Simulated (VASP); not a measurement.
# BaMnGe (P4/nmm) in VASP: single point with r2SCAN+U

Aim: the single point of BaMnGe with r2SCAN+U.

Everything below comes from runs of VASP 6.6.1. Logs are shortened: lines on timing, memory, paths and dates and some standing lists are left out, and cuts for length are marked.

## 1. The cell of the first run

It takes space group P4/nmm (No. 129, tetragonal). Conventional cell: a = 4.601 Å, b = 4.601 Å, c = 7.918 Å, α = 90.00°, β = 90.00°, γ = 90.00°. Within 3.7 Å of Mn (site symmetry -4m2) lie 4 Ge at 2.79 Å and 4 Mn at 3.25 Å and 4 Ba at 3.51 Å. Ba (site symmetry 4mm) has 6 Ge at 3.43 to 4.22 Å and 4 Mn at 3.51 Å and 8 Ba at 4.18 to 4.60 Å within 4.7 Å. Within 3.8 Å of Ge (site symmetry 4mm) lie 4 Mn at 2.79 Å and 5 Ba at 3.43 to 3.70 Å.

## 2. Single point, r2SCAN+U, collinear spin, antiferromagnetic start

POSCAR

```
BaMnGe
1.0
    4.6005981243      0.0000000000      0.0000000000
    0.0000000000      4.6005981243      0.0000000000
    0.0000000000      0.0000000000      7.9178305961
Mn Ba Ge
2 2 2
Direct
    0.0000000000      0.0000000000      0.0000000000
    0.5000000000      0.5000000000      0.0000000000
    0.5000000000      0.0000000000      0.6659698776
    0.0000000000      0.5000000000      0.3340301224
    0.5000000000      0.0000000000      0.1986047147
    0.0000000000      0.5000000000      0.8013952853
```

INCAR.step1

```
SYSTEM = BaMnGe
  PREC = Accurate
  ENCUT = 520
  ISMEAR = -1
  SIGMA = 0.054
  LREAL = .False.
  LASPH = .True.
  NELM = 150
  ISPIN = 2
  MAGMOM = 4.5 -4.5 0 0 0 0
  LMAXMIX = 4
  LDAU = .True.
  LDAUTYPE = 1
  LDAUL = 2 -1 -1
  LDAUU = 4.03 0 0
  LDAUJ = 0.74 0 0
  NBANDS = 50
  GGA = PE
  ALGO = Normal
  EDIFF = 1E-4
  LWAVE = .True.
  LCHARG = .False.
```

INCAR.step2

```
SYSTEM = BaMnGe
  PREC = Accurate
  ENCUT = 520
  EDIFF = 1E-7
  ISMEAR = -1
  SIGMA = 0.054
  LREAL = .False.
  LASPH = .True.
  NELM = 150
  ALGO = Normal
  ISIF = 2
  LWAVE = .False.
  LCHARG = .False.
  ISPIN = 2
  MAGMOM = 4.5 -4.5 0 0 0 0
  LORBIT = 11
  LMAXMIX = 4
  LDAU = .True.
  LDAUTYPE = 1
  LDAUL = 2 -1 -1
  LDAUU = 4.03 0 0
  LDAUJ = 0.74 0 0
  LDAUPRINT = 1
  METAGGA = R2SCAN
  LMIXTAU = .True.
  NBANDS = 50
  ISTART = 1
```

KPOINTS

```
regular mesh
0
Gamma
  4 4 3
  0 0 0
```

Potentials or basis: VASP PAW PBE potentials, release 64 (Mn_pv, Ba_sv, Ge_d).

Command:

```
$ cat potpaw_PBE.64/Mn_pv/POTCAR potpaw_PBE.64/Ba_sv/POTCAR potpaw_PBE.64/Ge_d/POTCAR > POTCAR
$ cp INCAR.step1 INCAR
$ mpirun -np 1 vasp_std > vasp.out
$ cp INCAR.step2 INCAR
$ mpirun -np 1 vasp_std > vasp.out
```

OUTCAR:

```text
SYSTEM = BaMnGe
   PREC = Accurate
   ENCUT = 520
   EDIFF = 1E-7
   ISMEAR = -1
   LREAL = .False.
   LASPH = .True.
   NELM = 150
   ISIF = 2
   ISPIN = 2
   LORBIT = 11
   METAGGA = R2SCAN
   ISTART = 1

 ion  position               nearest neighbor table
   1  0.000  0.000  0.000-   5 2.79   6 2.79   6 2.79   5 2.79   4 3.51   3 3.51   3 3.51   4 3.51

   2  0.500  0.500  0.000-   5 2.79   6 2.79   5 2.79   6 2.79   3 3.51   3 3.51   4 3.51   4 3.51

   3  0.500  0.000  0.666-   6 3.43   6 3.43   6 3.43   6 3.43   2 3.51   1 3.51   1 3.51   2 3.51
                             5 3.70   4 4.18   4 4.18   4 4.18   4 4.18
   4  0.000  0.500  0.334-   5 3.43   5 3.43   5 3.43   5 3.43   2 3.51   2 3.51   1 3.51   1 3.51
                             6 3.70   3 4.18   3 4.18   3 4.18   3 4.18
   5  0.500  0.000  0.199-   1 2.79   2 2.79   2 2.79   1 2.79   4 3.43   4 3.43   4 3.43   4 3.43
                             3 3.70
   6  0.000  0.500  0.801-   1 2.79   2 2.79   1 2.79   2 2.79   3 3.43   3 3.43   3 3.43   3 3.43
                             4 3.70

  LATTYP: Found a simple tetragonal cell.
 ALAT       =     4.6005981243
 C/A-ratio  =     1.7210437387

  Lattice vectors:

 A1 = (   4.6005981243,   0.0000000000,   0.0000000000)
 A2 = (   0.0000000000,   4.6005981243,   0.0000000000)
 A3 = (   0.0000000000,   0.0000000000,   7.9178305961)

Analysis of symmetry for initial positions (statically):
=====================================================================
 Subroutine PRICEL returns:
 Original cell was already a primitive cell.

 Routine SETGRP: Setting up the symmetry group for a
 simple tetragonal supercell.

 Subroutine GETGRP returns: Found 16 space group operations
 (whereof  8 operations were pure point group operations)
 out of a pool of 16 trial point group operations.

The static configuration has the point symmetry D_2d.
 The point group associated with its full space group is D_4h.

Analysis of symmetry for dynamics (positions and initial velocities):
=====================================================================
 Subroutine PRICEL returns:
 Original cell was already a primitive cell.

 Routine SETGRP: Setting up the symmetry group for a
 simple tetragonal supercell.

 Subroutine GETGRP returns: Found 16 space group operations
 (whereof  8 operations were pure point group operations)
 out of a pool of 16 trial point group operations.

The dynamic configuration has the point symmetry D_2d.
 The point group associated with its full space group is D_4h.

Analysis of structural, dynamic, and magnetic symmetry:
=====================================================================
 Subroutine PRICEL returns:
 Original cell was already a primitive cell.

 Routine SETGRP: Setting up the symmetry group for a
 simple tetragonal supercell.

 Subroutine GETGRP returns: Found 16 space group operations
 (whereof  8 operations were pure point group operations)
 out of a pool of 16 trial point group operations.

The overall configuration has the point symmetry D_2d.
 The point group associated with its full space group is D_4h.

 Subroutine INISYM returns: Found 16 space group operations
 (whereof  8 operations are pure point group operations),
 and found     1 'primitive' translations

----------------------------------------------------------------------------------------

                                     Primitive cell

  volume of cell :     167.5849

  direct lattice vectors                    reciprocal lattice vectors
     4.600598124  0.000000000  0.000000000     0.217363041  0.000000000  0.000000000
     0.000000000  4.600598124  0.000000000     0.000000000  0.217363041  0.000000000
     0.000000000  0.000000000  7.917830596     0.000000000  0.000000000  0.126297221

  length of vectors
     4.600598124  4.600598124  7.917830596     0.217363041  0.217363041  0.126297221

  position of ions in fractional coordinates (direct lattice)
     0.000000000  0.000000000  0.000000000
     0.500000000  0.500000000  0.000000000
     0.500000000  0.000000000  0.665969878
     0.000000000  0.500000000  0.334030122
     0.500000000  0.000000000  0.198604715
[... 127 lines left out ...]
  0.0404  0.0000  0.0000  0.0000  0.0000
  0.0000  0.0474  0.0000  0.0000 -0.0000
  0.0000  0.0000  0.0264 -0.0000 -0.0000
  0.0000  0.0000 -0.0000  0.0474  0.0000
  0.0000 -0.0000 -0.0000  0.0000  0.0430

 occupancies and eigenvectors

  o =  0.0264  v =  0.0000  0.0000  0.0000  0.0000  0.0000  0.0000 -0.0000  1.0000  0.0000  0.0000      0.0000  0.0000  0.0000  0.0000  0.0000  0.0000  0.0000  0.0000  0.0000  0.0000
  o =  0.0404  v =  0.0000  0.0000  0.0000  0.0000  0.0000  1.0000  0.0000  0.0000  0.0000  0.0000      0.0000  0.0000  0.0000  0.0000  0.0000  0.0000  0.0000  0.0000  0.0000  0.0000
  o =  0.0430  v =  0.0000  0.0000  0.0000  0.0000  0.0000  0.0000  0.0000 -0.0000 -0.0000  1.0000      0.0000  0.0000  0.0000  0.0000  0.0000  0.0000  0.0000  0.0000  0.0000  0.0000
  o =  0.0474  v =  0.0000  0.0000  0.0000  0.0000  0.0000  0.0000 -0.0028 -0.0000  1.0000  0.0000      0.0000  0.0000  0.0000  0.0000  0.0000  0.0000  0.0000  0.0000  0.0000  0.0000
  o =  0.0474  v =  0.0000  0.0000  0.0000  0.0000  0.0000  0.0000  1.0000  0.0000  0.0028 -0.0000      0.0000  0.0000  0.0000  0.0000  0.0000  0.0000  0.0000  0.0000  0.0000  0.0000
  o =  0.9207  v =  0.0000  0.0954 -0.0000 -0.9954 -0.0000  0.0000  0.0000  0.0000  0.0000  0.0000      0.0000  0.0000  0.0000  0.0000  0.0000  0.0000  0.0000  0.0000  0.0000  0.0000
  o =  0.9207  v =  0.0000 -0.9954 -0.0000 -0.0954  0.0000  0.0000  0.0000  0.0000  0.0000  0.0000      0.0000  0.0000  0.0000  0.0000  0.0000  0.0000  0.0000  0.0000  0.0000  0.0000
  o =  0.9221  v =  1.0000  0.0000  0.0000  0.0000  0.0000  0.0000  0.0000  0.0000  0.0000  0.0000      0.0000  0.0000  0.0000  0.0000  0.0000  0.0000  0.0000  0.0000  0.0000  0.0000
  o =  0.9239  v =  0.0000 -0.0000  1.0000 -0.0000 -0.0000  0.0000  0.0000  0.0000  0.0000  0.0000      0.0000  0.0000  0.0000  0.0000  0.0000  0.0000  0.0000  0.0000  0.0000  0.0000
  o =  0.9240  v =  0.0000  0.0000  0.0000 -0.0000  1.0000  0.0000  0.0000  0.0000  0.0000  0.0000      0.0000  0.0000  0.0000  0.0000  0.0000  0.0000  0.0000  0.0000  0.0000  0.0000

atom =   2  type =  1  l = 2

 onsite density matrix

spin component  1

  0.0404  0.0000  0.0000  0.0000  0.0000
  0.0000  0.0474  0.0000  0.0000  0.0000
  0.0000  0.0000  0.0264 -0.0000 -0.0000
  0.0000  0.0000 -0.0000  0.0474  0.0000
  0.0000  0.0000 -0.0000  0.0000  0.0430

spin component  2

  0.9221 -0.0000  0.0000 -0.0000 -0.0000
 -0.0000  0.9207  0.0000  0.0000 -0.0000
  0.0000  0.0000  0.9239  0.0000 -0.0000
 -0.0000  0.0000  0.0000  0.9207 -0.0000
 -0.0000 -0.0000 -0.0000 -0.0000  0.9240

 occupancies and eigenvectors

  o =  0.0264  v =  0.0000 -0.0000  1.0000  0.0000  0.0000  0.0000  0.0000  0.0000  0.0000  0.0000      0.0000  0.0000  0.0000  0.0000  0.0000  0.0000  0.0000  0.0000  0.0000  0.0000
  o =  0.0404  v =  1.0000  0.0000  0.0000  0.0000  0.0000  0.0000  0.0000  0.0000  0.0000  0.0000      0.0000  0.0000  0.0000  0.0000  0.0000  0.0000  0.0000  0.0000  0.0000  0.0000
  o =  0.0430  v =  0.0000  0.0000  0.0000  0.0000 -1.0000  0.0000  0.0000  0.0000  0.0000  0.0000      0.0000  0.0000  0.0000  0.0000  0.0000  0.0000  0.0000  0.0000  0.0000  0.0000
  o =  0.0474  v =  0.0000  0.0119 -0.0000  0.9999  0.0000  0.0000  0.0000  0.0000  0.0000  0.0000      0.0000  0.0000  0.0000  0.0000  0.0000  0.0000  0.0000  0.0000  0.0000  0.0000
  o =  0.0474  v =  0.0000  0.9999  0.0000 -0.0119  0.0000  0.0000  0.0000  0.0000  0.0000  0.0000      0.0000  0.0000  0.0000  0.0000  0.0000  0.0000  0.0000  0.0000  0.0000  0.0000
  o =  0.9207  v =  0.0000  0.0000  0.0000  0.0000  0.0000  0.0000 -0.5888  0.0000  0.8083 -0.0000      0.0000  0.0000  0.0000  0.0000  0.0000  0.0000  0.0000  0.0000  0.0000  0.0000
  o =  0.9207  v =  0.0000  0.0000  0.0000  0.0000  0.0000  0.0000  0.8083 -0.0000  0.5888 -0.0000      0.0000  0.0000  0.0000  0.0000  0.0000  0.0000  0.0000  0.0000  0.0000  0.0000
  o =  0.9221  v =  0.0000  0.0000  0.0000  0.0000  0.0000  1.0000  0.0000  0.0000  0.0000  0.0000      0.0000  0.0000  0.0000  0.0000  0.0000  0.0000  0.0000  0.0000  0.0000  0.0000
  o =  0.9239  v =  0.0000  0.0000  0.0000  0.0000  0.0000  0.0000  0.0000  1.0000  0.0000  0.0000      0.0000  0.0000  0.0000  0.0000  0.0000  0.0000  0.0000  0.0000  0.0000  0.0000
  o =  0.9240  v =  0.0000  0.0000  0.0000  0.0000  0.0000  0.0000  0.0000  0.0000 -0.0000 -1.0000      0.0000  0.0000  0.0000  0.0000  0.0000  0.0000  0.0000  0.0000  0.0000  0.0000

 number of electron      73.9999981 magnetization       0.0000000

 Free energy of the ion-electron system (eV)
  ---------------------------------------------------
  ext. energy  EPLUGINS =         0.00000000
  ---------------------------------------------------
  free energy    TOTEN  =      -111.01756637 eV

  energy without entropy =     -111.00966043  energy(sigma->0) =     -111.01361340

 E-fermi :   4.3789     XC(G=0): -10.1661

 val. band max:        4.2861590508   @ k =   0.0000   0.0000   0.0000
 cond. band min:       4.4170069033   @ k =   0.0000   0.0000   0.3333
 fundamental gap:      0.1308478525
 Fermi energy:         4.3788652512

 spin component 1

 k-point     1 :       0.0000    0.0000    0.0000
  band No.  band energies     occupation
      1     -49.2869      1.00000
      2     -49.2512      1.00000
      3     -49.2512      1.00000
      4     -43.0647      1.00000
      5     -43.0328      1.00000
      6     -43.0328      1.00000
[... 613 lines left out ...]
     48       9.2896      0.00000
     49       9.2903      0.00000
 Fermi energy:         4.3788652512

 spin component 2

 k-point     1 :       0.0000    0.0000    0.0000
  band No.  band energies     occupation
      1     -49.2869      1.00000
      2     -49.2512      1.00000
      3     -49.2512      1.00000
      4     -43.0647      1.00000
      5     -43.0328      1.00000
      6     -43.0328      1.00000
[... 613 lines left out ...]
     48       9.2896      0.00000
     49       9.2896      0.00000
 [bands above 49 left out]

------------------------ aborting loop because EDIFF is reached ----------------------------------------

  FORCE on cell =-STRESS in cart. coord.  units (eV):
  Direction    XX          YY          ZZ          XY          YZ          ZX
  --------------------------------------------------------------------------------------
  -------------------------------------------------------------------------------------
  Total        0.4057836      0.4057836      0.0996131      0.0000000      0.0000000      0.0000000
  in kB        3.8794508      3.8794508      0.9523402      0.0000000      0.0000000      0.0000000
  external PRESSURE =       2.9037473 kB  Pullay stress =       0.0000000 kB

 VOLUME and BASIS-vectors are now :
 -----------------------------------------------------------------------------
  energy-cutoff  :      520.00
  volume of cell :      167.58
      direct lattice vectors                 reciprocal lattice vectors
     4.600598124  0.000000000  0.000000000     0.217363041  0.000000000  0.000000000
     0.000000000  4.600598124  0.000000000     0.000000000  0.217363041  0.000000000
     0.000000000  0.000000000  7.917830596     0.000000000  0.000000000  0.126297221

 POSITION                                       TOTAL-FORCE (eV/Angst)
 -----------------------------------------------------------------------------------
      0.00000      0.00000      0.00000         0.000000      0.000000      0.000000
      2.30030      2.30030      0.00000         0.000000     -0.000000      0.000000
      2.30030      0.00000      5.27304         0.000000      0.000000     -0.026451
      0.00000      2.30030      2.64479        -0.000000     -0.000000      0.026451
      2.30030      0.00000      1.57252        -0.000000     -0.000000     -0.060140
      0.00000      2.30030      6.34531         0.000000      0.000000      0.060140
 -----------------------------------------------------------------------------------
    total drift:                                0.000000      0.000000      0.000000

  FREE ENERGIE OF THE ION-ELECTRON SYSTEM (eV)
  ---------------------------------------------------
  free  energy   TOTEN  =      -111.0175663674 eV

  energy  without entropy=     -111.0096604302  energy(sigma->0) =     -111.01361340

 total charge

# of ion       s       p       d       tot
------------------------------------------
    1        0.311   6.209   4.801  11.320
    2        0.311   6.209   4.801  11.320
    3        2.033   5.591   0.359   7.983
    4        2.033   5.591   0.359   7.983
    5        1.103   1.302   9.965  12.369
    6        1.103   1.302   9.965  12.369
--------------------------------------------------
tot          6.893  26.202  30.250  63.345

 magnetization (x)

# of ion       s       p       d       tot
------------------------------------------
    1        0.067   0.071   4.397   4.536
    2       -0.067  -0.071  -4.397  -4.536
    3        0.000   0.000   0.000   0.000
    4        0.000   0.000   0.000   0.000
    5        0.000   0.000   0.000   0.000
    6        0.000   0.000   0.000   0.000
--------------------------------------------------
tot          0.000   0.000   0.000   0.000
```

It took 11 min on 1 thread of Intel Xeon 8259CL, shared host; peak memory 0.46 GiB.

What came out:

```
Free energy                                           : -111.0176 eV
Pressure                                              : 0.3 GPa
Largest force                                         : 0.060 eV/Å
Band gap on the k mesh                                : zero (filled and empty bands overlap)
Net moment                                            : 0.00 μB per cell
Site moments                                          : Mn +4.54, -4.54; Ba +0.00; Ge +0.00 μB
Valence electrons inside the program's atomic spheres : Mn 11.32; Ba 7.98; Ge 12.37
```

Forces on the atoms (eV/Å):
```
Mn   0.000  0.000  0.000
Mn   0.000  0.000  0.000
Ba   0.000  0.000 -0.026
Ba   0.000  0.000  0.026
Ge   0.000  0.000 -0.060
Ge   0.000  0.000  0.060
```

Levels at points of the mesh, in eV from the Fermi level:
Spin up:
| k point | band 33 | band 34 | band 35 | band 36 | band 37 | band 38 | band 39 | band 40 | band 41 | band 42 |
| --- | --- | --- | --- | --- | --- | --- | --- | --- | --- | --- |
| (0.00, 0.00, 0.00) | -1.46 | -1.46 | -0.82 | -0.40 | -0.09 | -0.09 | 0.89 | 1.14 | 1.28 | 2.37 |
| (0.50, 0.00, 0.00) | -3.11 | -1.61 | -1.42 | -1.27 | -1.04 | 0.82 | 1.16 | 1.35 | 1.70 | 2.02 |
| (0.50, 0.50, 0.00) | -2.64 | -1.66 | -1.66 | -1.62 | -1.55 | 0.92 | 0.97 | 1.14 | 1.14 | 2.65 |
Spin down:
```
           k point  band 33  band 34  band 35  band 36  band 37  band 38  band 39  band 40  band 41  band 42
(0.00, 0.00, 0.00)    -1.46    -1.46    -0.82    -0.40    -0.09    -0.09     0.89     1.14     1.28     2.37
(0.50, 0.00, 0.00)    -3.11    -1.61    -1.42    -1.27    -1.04     0.82     1.16     1.35     1.70     2.02
(0.50, 0.50, 0.00)    -2.64    -1.66    -1.66    -1.62    -1.55     0.92     0.97     1.14     1.14     2.65
```

Eigenvalues of the final occupation matrices:
```csv
site,spin,trace,eigenvalues
site 1 d,1,4.61,0.92 0.92 0.92 0.92 0.92
site 1 d,2,0.20,0.03 0.04 0.04 0.05 0.05
site 2 d,1,0.20,0.03 0.04 0.04 0.05 0.05
site 2 d,2,4.61,0.92 0.92 0.92 0.92 0.92
```

Caveat: the antiferromagnetic order is the one typed at the start, and another may lie lower; the PAW data sets were made with another functional, which shifts forces and pressure a little; spin-orbit coupling is left out, which moves the levels of the heavy elements; the U is typed as a test and isn't derived for this compound.

The gap in the log of VASP goes by the Fermi energy; the results here count the filled bands.